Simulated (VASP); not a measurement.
The system is TbSbO4.

```
Tb Sb O
1.0
     0.00000    3.66188    3.66188
     3.66188    0.00000    3.66188
     3.66188    3.66188    0.00000
Tb Sb O
1 1 4
Cartesian
  0.0000 0.0000 0.0000
  1.8309 1.8309 1.8309
  2.7473 4.5764 2.7473
  2.7473 2.7473 4.5764
  4.5764 4.5764 4.5764
  4.5764 2.7473 2.7473
```

The cell was generated, and may not be a known phase.

```yaml
Program: VASP 6.6.1
Task: relaxation of cell and atoms
Functional: PBE
Potentials_or_basis: VASP PAW PBE potentials, release 64 (Tb_3, Sb, O), 4f in core
Cutoff: 600 eV
k_mesh: 4 × 4 × 4
Occupations: gaussian, width 0.1 eV
Spin: no spin polarisation
```

At the start: pressure -17.2 GPa; volume 16.37 Å³/atom.

Question: How do energy, volume and symmetry change on relaxing?

Answer: Over 4 steps the energy falls by 271.1 meV/atom and the volume is 12.46 Å³/atom (-23.9 %); space group F-43m (No. 216, to 0.1 Å) before and after.

The path:
| step | energy change (eV) | largest force (eV/Å) | pressure (GPa) | volume (Å³) |
| --- | --- | --- | --- | --- |
| 1 | 0.0000 | 0.2419 | -17.23 | 98.21 |
| 2 | -1.6237 | 0.1251 | -0.74 | 75.26 |
| 3 | -1.6249 | 0.1187 | 0.03 | 74.76 |
| 4 | -1.6267 | 0.0396 | 0.01 | 74.78 |

Final structure:
```xyz
6
Lattice="0.0000 3.3439 3.3439 3.3439 0.0000 3.3439 3.3439 3.3439 0.0000" Properties=species:S:1:pos:R:3 pbc="T T T"
Tb    0.0000    3.3439    3.3439
Sb    1.6720    1.6720    1.6720
O     2.4992    4.1887    2.4992
O     2.4992    2.4992    4.1887
O     4.1887    4.1887    4.1887
O     4.1887    2.4992    2.4992
```

Caveat: the k points lie up to 0.41 Å⁻¹ apart in the final cell, too coarse for converged energies and pressures of a metal; the volume moved by over 15 % at a fixed basis, so the end points are rough; the run has no spin polarisation.

Cost: the PBE cell relaxation behind this (6 atoms in its input) took 3.8 min on one MPI rank of Intel Xeon 8259CL. Launch command: `mpirun -np 1 vasp_std > vasp.out`. The host was shared with other jobs.
